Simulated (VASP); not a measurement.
W, 1 atom in the cell. Symmetry: R-3m, No. 166, trigonal system. Conventional cell: a = 4.861 Å, b = 4.861 Å, c = 2.441 Å, α = 90.00°, β = 90.00°, γ = 120.00°. Within 3.3 Å of W (site symmetry -3m) lie 14 W at 2.44 to 3.24 Å. 

* Program: VASP 6.6.1
* Task: single point
* Functional: LDA
* Potentials or basis: VASP PAW LDA potentials, release 64 (W_sv)
* Cutoff: 520 eV
* k mesh: 22 × 22 × 22
* Occupations: gaussian, width 0.15 eV
* Spin: no spin polarisation
* Dipole correction: no
* Further INCAR settings: ALGO = Fast; EDIFF = 1e-06; NBANDS = 13

Potentials or basis: VASP PAW LDA potentials, release 64 (W_sv).

Command:

```console
$ cat potpaw_LDA.64/W_sv/POTCAR > POTCAR
$ mpirun -np 1 vasp_std > vasp.out
```

Hardware: 1 thread of Intel Xeon 6975P-C (shared host).

Task: How long does it take, and how much memory?

Result: Wall time 110 s on 1 thread of Intel Xeon 6975P-C, with other jobs on the host, peak memory 0.31 GiB. Counts: scf iterations 13, k points 1024.
